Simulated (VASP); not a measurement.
# Ce in VASP: notebook

Ce is run at these levels: revPBE; tasks: single point.

All numbers are computed with VASP 6.6.1; they aren't measurements. Logs are shortened: lines on timing, memory, paths and dates and some standing lists are left out, and cuts for length are marked.

### 1 The cell of the first run

It takes space group I4/mmm (No. 139, tetragonal). Conventional cell: a = 3.392 Å, b = 3.392 Å, c = 4.773 Å, α = 90.00°, β = 90.00°, γ = 90.00°. Ce (site symmetry 4/mmm) has 12 Ce at 3.38 to 3.39 Å within 4.4 Å.

### 2 Single point, revPBE, collinear spin, antiferromagnetic start (27.46 Å³/atom)

INCAR

```
  PREC = Accurate
  ENCUT = 520
  EDIFF = 1E-6
  ISMEAR = -1
  SIGMA = 0.05
  LREAL = False
  LASPH = True
  NELM = 150
  ALGO = Normal
  ISIF = 2
  LWAVE = False
  LCHARG = True
  ISPIN = 2
  MAGMOM = 1 -1
  LORBIT = 11
  LMAXMIX = 6
  GGA = RE
  LELF = True
  LVHAR = True
  NBANDS = 23
```

KPOINTS

```
Automatic mesh
0
Gamma
  12 12 9
```

POSCAR

```
Ce
1.0
    3.3923379164      0.0000000000      0.0000000000
    0.0000000000      3.3923379164      0.0000000000
    0.0000000000      0.0000000000      4.7727603351
Ce
2
Direct
    1.0000000000      1.0000000000      0.0000000000
    0.5000000000      0.5000000000      0.5000000000
```

Potentials or basis: VASP PAW PBE potentials, release 64 (Ce).

On the command line:

```sh
$ cat potpaw_PBE.64/Ce/POTCAR > POTCAR
$ mpirun -np 1 vasp_std > vasp.out
```

OUTCAR:

```text
PREC = Accurate
   ENCUT = 520
   EDIFF = 1E-6
   ISMEAR = -1
   LREAL = False
   LASPH = True
   NELM = 150
   ISIF = 2
   ISPIN = 2
   LORBIT = 11
   GGA = RE

 ion  position               nearest neighbor table
   1  0.000  0.000  0.000-
   2  0.500  0.500  0.500-

  LATTYP: Found a simple tetragonal cell.
 ALAT       =     3.3923379164
 C/A-ratio  =     1.4069236181

  Lattice vectors:

 A1 = (   3.3923379164,   0.0000000000,   0.0000000000)
 A2 = (   0.0000000000,   3.3923379164,   0.0000000000)
 A3 = (   0.0000000000,   0.0000000000,   4.7727603351)

Analysis of symmetry for initial positions (statically):
=====================================================================
 Subroutine PRICEL returns following result:

  LATTYP: Found a body centered tetragonal cell.
 ALAT       =     3.3923379164
 C/A-ratio  =     1.4069236181

  Lattice vectors:

 A1 = (  -1.6961689582,  -1.6961689582,  -2.3863801675)
 A2 = (   1.6961689582,   1.6961689582,  -2.3863801676)
 A3 = (   1.6961689582,  -1.6961689582,   2.3863801675)

   2 primitive cells build up your supercell.

 Routine SETGRP: Setting up the symmetry group for a
 simple tetragonal supercell.

 Subroutine GETGRP returns: Found 16 space group operations
 (whereof 16 operations were pure point group operations)
 out of a pool of 16 trial point group operations.

The static configuration has the point symmetry D_4h.

Analysis of symmetry for dynamics (positions and initial velocities):
=====================================================================
 Subroutine PRICEL returns following result:

  LATTYP: Found a body centered tetragonal cell.
 ALAT       =     3.3923379164
 C/A-ratio  =     1.4069236181

  Lattice vectors:

 A1 = (  -1.6961689582,  -1.6961689582,  -2.3863801675)
 A2 = (   1.6961689582,   1.6961689582,  -2.3863801676)
 A3 = (   1.6961689582,  -1.6961689582,   2.3863801675)

   2 primitive cells build up your supercell.

 Routine SETGRP: Setting up the symmetry group for a
 simple tetragonal supercell.

 Subroutine GETGRP returns: Found 16 space group operations
 (whereof 16 operations were pure point group operations)
 out of a pool of 16 trial point group operations.

The dynamic configuration has the point symmetry D_4h.

Analysis of structural, dynamic, and magnetic symmetry:
=====================================================================
 Subroutine PRICEL returns following result:

  LATTYP: Found a body centered tetragonal cell.
 ALAT       =     3.3923379164
 C/A-ratio  =     1.4069236181

  Lattice vectors:

 A1 = (  -1.6961689582,  -1.6961689582,  -2.3863801675)
 A2 = (   1.6961689582,   1.6961689582,  -2.3863801676)
 A3 = (   1.6961689582,  -1.6961689582,   2.3863801675)

   2 primitive cells build up your supercell.

 Routine SETGRP: Setting up the symmetry group for a
 simple tetragonal supercell.

 Subroutine GETGRP returns: Found 16 space group operations
 (whereof 16 operations were pure point group operations)
 out of a pool of 16 trial point group operations.

The overall configuration has the point symmetry D_4h.

 Subroutine INISYM returns: Found 16 space group operations
 (whereof 16 operations are pure point group operations),
 and found     2 'primitive' translations

----------------------------------------------------------------------------------------

                                     Primitive cell

  volume of cell :      27.4624

  direct lattice vectors                    reciprocal lattice vectors
    -1.696168958 -1.696168958 -2.386380168    -0.000000000 -0.294781954 -0.209522358
     1.696168958  1.696168958 -2.386380168     0.294781954  0.000000000 -0.209522358
     1.696168958 -1.696168958  2.386380168     0.294781954 -0.294781954  0.000000000

  length of vectors
     3.383605854  3.383605854  3.383605854     0.361657323  0.361657323  0.416884637

  position of ions in fractional coordinates (direct lattice)
     0.000000000  0.000000000  0.000000000

  ion indices of the primitive-cell ions
   primitive index   ion index
                 1           1

----------------------------------------------------------------------------------------

 KPOINTS: Automatic mesh

Automatic generation of k-mesh.
 Grid dimensions read from file:
 generate k-points for:   12   12    9

 Generating k-lattice:

  Cartesian coordinates                     Fractional coordinates (reciprocal lattice)
     0.024565163  0.000000000  0.000000000     0.083333333  0.000000000  0.000000000
     0.000000000  0.024565163  0.000000000     0.000000000  0.083333333  0.000000000
     0.000000000  0.000000000  0.023280262     0.000000000  0.000000000  0.111111111

  Length of vectors
     0.024565163  0.024565163  0.023280262

  Shift w.r.t. Gamma in fractional coordinates (k-lattice)
     0.000000000  0.000000000  0.000000000

 Subroutine IBZKPT returns following result:
 ===========================================

 Found    140 irreducible k-points:

 Following reciprocal coordinates:
            Coordinates               Weight
  0.000000  0.000000  0.000000      1.000000
  0.083333  0.000000  0.000000      4.000000
  0.166667  0.000000  0.000000      4.000000
  0.250000  0.000000  0.000000      4.000000
  0.333333  0.000000  0.000000      4.000000
  0.416667  0.000000  0.000000      4.000000
[... 16 lines left out ...]
  0.333333  0.333333  0.000000      4.000000
  0.416667  0.333333  0.000000      8.000000
 [... further k-points ...]
   k-points           NKPTS =    140   k-points in BZ     NKDIM =    140   number of bands    NBANDS=     23
   number of dos      NEDOS =    301   number of ions     NIONS =      2
   total plane-waves  NPLWV =  28224
   dimension x,y,z NGX =    28 NGY =   28 NGZ =   36
   dimension x,y,z NGXF=    56 NGYF=   56 NGZF=   72
   ions per type =               2
   NGX,Y,Z   is equivalent  to a cutoff of  13.72, 13.72, 12.54 a.u.
   NGXF,Y,Z  is equivalent  to a cutoff of  27.44, 27.44, 25.08 a.u.
 SYSTEM =  unknown system
   PREC   = accura    normal or accurate (medium, high low for compatibility)
   ISTART =      0    job   : 0-new  1-cont  2-samecut
   ICHARG =      2    charge: 1-file 2-atom 10-const
   ISPIN  =      2    spin polarized calculation?
   LNONCOLLINEAR =      F non collinear calculations
   LSORBIT =      F    spin-orbit coupling
   LASPH  =      T    aspherical Exc in radial PAW
   ENCUT  =  520.0 eV  38.22 Ry    6.18 a.u.   6.31  6.31  8.87*2*pi/ulx,y,z
   NELM   =    150;   NELMIN=  2; NELMDL= -5     # of ELM steps
   EDIFF  = 0.1E-05   stopping-criterion for ELM
   LREAL  =      F    real-space projection
   EDIFFG = 0.1E-04   stopping-criterion for IOM
   NSW    =      0    number of steps for IOM
   IBRION =     -1    ionic relax: 0-MD 1-quasi-New 2-CG
   NFREE  =      0    steps in history (QN), initial steepest desc. (CG)
   ISIF   =      2    stress and relaxation
   ISYM   =      2    0-nonsym 1-usesym 2-fastsym
   POTIM  = 0.5000    time-step for ionic-motion
   TEBEG  =    0.0;   TEEND  =   0.0 temperature during run
   PSTRESS=    0.0 pullay stress
   NELECT =      24.0000    total number of electrons
   NUPDOWN=      -1.0000    fix difference up-down
   EMIN   =  10.00;   EMAX   =-10.00  energy-range for DOS
   EFERMI =   0.00;   METHOD = LEGACY
   ISMEAR =    -1;   SIGMA  =   0.05  broadening in eV -4-tet -1-fermi 0-gaus
   EFERMI_NEDOS =   21; number of points for ismear=-14 and -15
   IALGO  =     38    algorithm
   IMIX   =      4    mixing-type and parameters
     AMIX     =   0.40;   BMIX     =  1.00
     AMIX_MAG =   1.60;   BMIX_MAG =  1.00
  volume/ion in A,a.u.               =      27.46       185.33
  Fermi-wavevector in a.u.,A,eV,Ry     =   1.242289  2.347586 20.997625  1.543282
  Thomas-Fermi vector in A             =   2.376650
   LORBIT       =     11    0 simple, 1 ext, 2 COOP (PROOUT), +10 PAW based schemes
   GGA     = RE    functional components
   LHFCALC =     F    Hartree Fock is set to
   AEXX    =    0.0000 exact exchange contribution
   IVDW    =     0    specifies the selected vdW correction
   LEPSILON=     F    determine dielectric tensor
   LRPA    =     F    only Hartree local field effects (RPA)
 spin polarized calculation
  energy-cutoff  :      520.00
  volume of cell :       54.92
 maximum number of plane-waves:      1495
 NGX is ok and might be reduce to    28

 number of electron      23.9999999 magnetization      -0.0000000

 number of electron      23.9999999 magnetization       0.0000000

 Free energy of the ion-electron system (eV)
  ---------------------------------------------------
  ext. energy  EPLUGINS =         0.00000000
  ---------------------------------------------------
  free energy    TOTEN  =       -11.14519335 eV

  energy without entropy =      -11.10101162  energy(sigma->0) =      -11.12310249

 E-fermi :   9.0831     XC(G=0): -11.0569

 val. band max:        9.0713021081   @ k =   0.2500   0.1667   0.2222
 cond. band min:       9.0850040136   @ k =   0.3333   0.0000   0.0000
 fundamental gap:      0.0137019055
 Fermi energy:         9.0831064948

 spin component 1

 k-point     1 :       0.0000    0.0000    0.0000
  band No.  band energies     occupation
      1     -25.6578      1.00000
      2     -25.0378      1.00000
      3      -9.3955      1.00000
      4      -7.9375      1.00000
      5      -7.9375      1.00000
      6      -6.9961      1.00000
[... 613 lines left out ...]
     22       9.8452      0.00000
     23       9.9123      0.00000

 [... further k-points ...]

 spin component 2

 k-point     1 :       0.0000    0.0000    0.0000
  band No.  band energies     occupation
      1     -25.6578      1.00000
      2     -25.0378      1.00000
      3      -9.3955      1.00000
      4      -7.9375      1.00000
      5      -7.9375      1.00000
      6      -6.9961      1.00000
[... 613 lines left out ...]
     22       9.8452      0.00000
     23       9.9122      0.00000

 [... further k-points ...]
[... 5 lines left out ...]
  --------------------------------------------------------------------------------------
  -------------------------------------------------------------------------------------
  Total       -0.1111244     -0.1111244      0.0297571      0.0000000     -0.0000000      0.0000000
  in kB       -3.2415459     -3.2415459      0.8680274      0.0000000     -0.0000000      0.0000000
  external PRESSURE =      -1.8716881 kB  Pullay stress =       0.0000000 kB

 VOLUME and BASIS-vectors are now :
 -----------------------------------------------------------------------------
  energy-cutoff  :      520.00
  volume of cell :       54.92
      direct lattice vectors                 reciprocal lattice vectors
     3.392337916  0.000000000  0.000000000     0.294781954  0.000000000  0.000000000
     0.000000000  3.392337916  0.000000000     0.000000000  0.294781954  0.000000000
     0.000000000  0.000000000  4.772760335     0.000000000  0.000000000  0.209522358

 POSITION                                       TOTAL-FORCE (eV/Angst)
 -----------------------------------------------------------------------------------
      0.00000      0.00000      0.00000        -0.000000     -0.000000      0.000000
      1.69617      1.69617      2.38638         0.000000      0.000000     -0.000000
 -----------------------------------------------------------------------------------
    total drift:                                0.000000      0.000000      0.000000

  FREE ENERGIE OF THE ION-ELECTRON SYSTEM (eV)
  ---------------------------------------------------
  free  energy   TOTEN  =       -11.1451933542 eV

  energy  without entropy=      -11.1010116242  energy(sigma->0) =      -11.12310249

 total charge

# of ion       s       p       d       f       tot
--------------------------------------------------
    1        2.092   5.577   1.203   1.018   9.890
    2        2.092   5.577   1.203   1.018   9.890
--------------------------------------------------
tot          4.184  11.154   2.406   2.037  19.781

 magnetization (x)

# of ion       s       p       d       f       tot
--------------------------------------------------
    1       -0.000  -0.000  -0.000  -0.000  -0.000
    2        0.000   0.000   0.000   0.000   0.000
--------------------------------------------------
tot          0.000   0.000   0.000   0.000   0.000
```

Wall time 9.8 min (1 thread of Intel Xeon 8481C, shared host); peak memory 0.4 GiB.

Results:

```yaml
Free_energy: -11.1452 eV
Pressure: -0.2 GPa
Band_gap_on_the_k_mesh: zero (filled and empty bands overlap)
Net_moment: 0.00 μB per cell
Valence_electrons_inside_the_program's_atomic_spheres: Ce 9.89
```

Levels at points of the mesh, in eV from the Fermi level:
Spin up:
| k point | band 9 | band 10 | band 11 | band 12 | band 13 | band 14 | band 15 | band 16 |
| --- | --- | --- | --- | --- | --- | --- | --- | --- |
| (0.00, 0.00, 0.00) | -2.97 | -2.74 | -2.09 | -0.19 | 0.36 | 0.36 | 0.37 | 0.50 |
| (0.50, 0.00, 0.00) | -0.70 | -0.70 | -0.12 | -0.12 | 0.12 | 0.12 | 0.47 | 0.47 |
| (0.50, 0.50, 0.00) | -2.72 | -2.72 | -2.07 | -2.07 | 0.50 | 0.50 | 0.58 | 0.58 |
Spin down:
```
           k point  band 10  band 11  band 12  band 13  band 14  band 15
(0.00, 0.00, 0.00)    -2.74    -2.09    -0.19     0.36     0.36     0.37
(0.50, 0.00, 0.00)    -0.70    -0.12    -0.12     0.12     0.12     0.47
(0.50, 0.50, 0.00)    -2.72    -2.07    -2.07     0.50     0.50     0.58
```

Caveat: the magnetic or orbital state may not be the lowest; the moments typed at the start vanished in this run; the PAW data sets were made with another functional, which shifts forces and pressure a little; spin-orbit coupling is left out, which moves the levels of the heavy elements; semilocal functionals describe open f shells poorly, which spoils levels, moments and volumes.

### 3 Single point, revPBE (29.05 Å³/atom)

INCAR

```
PREC = Accurate
ENCUT = 500
EDIFF = 1E-6
ISMEAR = -1
SIGMA = 0.1
LREAL = False
LASPH = True
NELM = 200
ALGO = Normal
ISIF = 2
LWAVE = False
LCHARG = True
GGA = RE
LELF = True
LVHAR = True
NBANDS = 12
GGA_COMPAT = False
LMAXMIX = 6
```

KPOINTS

```
regular mesh
0
Gamma
  15 15 15
```

POSCAR

```
Ce
1.0
    0.0000000000      2.4397797328      2.4397797328
    2.4397797328      0.0000000000      2.4397797328
    2.4397797328      2.4397797328      0.0000000000
Ce
1
Direct
    0.0000000000      0.0000000000      0.0000000000
```

Potentials or basis: VASP PAW PBE potentials, release 64 (Ce).

On the command line:

```sh
$ cat potpaw_PBE.64/Ce/POTCAR > POTCAR
$ mpirun -np 1 vasp_std > vasp.out
```

It took 41 s on 1 thread of Intel Xeon (Emerald Rapids), shared host; peak memory 0.2 GiB.

It converged, with:

```yaml
Free_energy: -5.6046 eV
Pressure: -1.4 GPa
Band_gap_on_the_k_mesh: zero (bands 6 and 7 overlap by 0.45 eV)
```

Levels at points of the mesh, in eV from the Fermi level:
```
           k point  band 3  band 4  band 5  band 6  band 7  band 8  band 9  band 10
(0.00, 0.00, 0.00)  -16.23  -16.23   -3.07   -0.10    0.39    0.39    0.39     1.03
```

Caveat: the PAW data sets were made with another functional, which shifts forces and pressure a little; spin-orbit coupling is left out, which moves the levels of the heavy elements; semilocal functionals describe open f shells poorly, which spoils levels, moments and volumes.

### 4 Single point, revPBE, collinear spin, ferromagnetic start

INCAR

```
PREC = Accurate
ENCUT = 500
EDIFF = 1E-6
ISMEAR = -1
SIGMA = 0.05
LREAL = F
LASPH = T
NELM = 200
ALGO = Normal
ISIF = 2
LWAVE = F
LCHARG = F
ISPIN = 2
MAGMOM = 1
LORBIT = 11
LMAXMIX = 6
GGA = RE
NBANDS = 16
GGA_COMPAT = F
```

KPOINTS

```
Automatic mesh
0
Gamma
  11 11 11
```

POSCAR

```
Ce
1.0
    0.0000000000      2.3954042659      2.3954042659
    2.3954042659      0.0000000000      2.3954042659
    2.3954042659      2.3954042659      0.0000000000
Ce
1
Direct
    0.0000000000      0.0000000000      0.0000000000
```

On the command line:

```sh
$ cat potpaw_PBE.64/Ce/POTCAR > POTCAR
$ mpirun -np 1 vasp_std > vasp.out
```

Run time: 98 s. Hardware: 1 thread of Intel Xeon 8481C, shared host; peak memory 0.21 GiB.

It converged, with:

```yaml
Free_energy: -5.5756 eV
Pressure: 0.2 GPa
Band_gap_on_the_k_mesh: zero (filled and empty bands overlap)
Net_moment: 0.00 μB per cell
Valence_electrons_inside_the_program's_atomic_spheres: Ce 9.89
```

Levels at points of the mesh, in eV from the Fermi level:
Spin up:
| k point | band 4 | band 5 | band 6 | band 7 | band 8 | band 9 |
| --- | --- | --- | --- | --- | --- | --- |
| (0.00, 0.00, 0.00) | -16.06 | -2.94 | -0.18 | 0.37 | 0.37 | 0.37 |
Spin down:
```tsv
k point	band 3	band 4	band 5	band 6	band 7	band 8	band 9	band 10
(0.00, 0.00, 0.00)	-16.06	-16.06	-2.94	-0.18	0.37	0.37	0.37	1.08
```

Caveat: the magnetic or orbital state may not be the lowest; the moments typed at the start vanished in this run; the PAW data sets were made with another functional, which shifts forces and pressure a little; spin-orbit coupling is left out, which moves the levels of the heavy elements; semilocal functionals describe open f shells poorly, which spoils levels, moments and volumes.

### 5 Overview

| spin | cell | k mesh | cutoff (eV) | smearing | gap on the mesh (eV) | pressure (GPa) | moment (μB) |
| --- | --- | --- | --- | --- | --- | --- | --- |
| collinear, antiferromagnetic start | a = 3.392, b = 3.392, c = 4.773 Å, 2 atoms, atomic positions A | 12 × 12 × 9 | 520 | fermi-dirac 0.05 eV | none | -0.2 | 0.00 |
| off | a = 3.450 Å, angles 60.0°, 1 atom, atomic positions B | 15 × 15 × 15 | 500 | fermi-dirac 0.1 eV | none | -1.4 | - |
| collinear, ferromagnetic start | a = 3.388 Å, angles 60.0°, 1 atom, atomic positions B | 11 × 11 × 11 | 500 | fermi-dirac 0.05 eV | none | 0.2 | 0.00 |

Alike in all rows: task single point; level revPBE; potentials or basis VASP PAW PBE potentials, release 64 (Ce).

Caveats: the PAW data sets were made with another functional, which shifts forces and pressure a little; spin-orbit coupling is left out, which moves the levels of the heavy elements; semilocal functionals describe open f shells poorly, which spoils levels, moments and volumes; the magnetic or orbital state may not be the lowest (at least some runs); the moments typed at the start vanished in this run (at least some runs).

Absolute energies hang on the potentials; compare differences alone.

The gap in the log of VASP goes by the Fermi energy; the results here count the filled bands.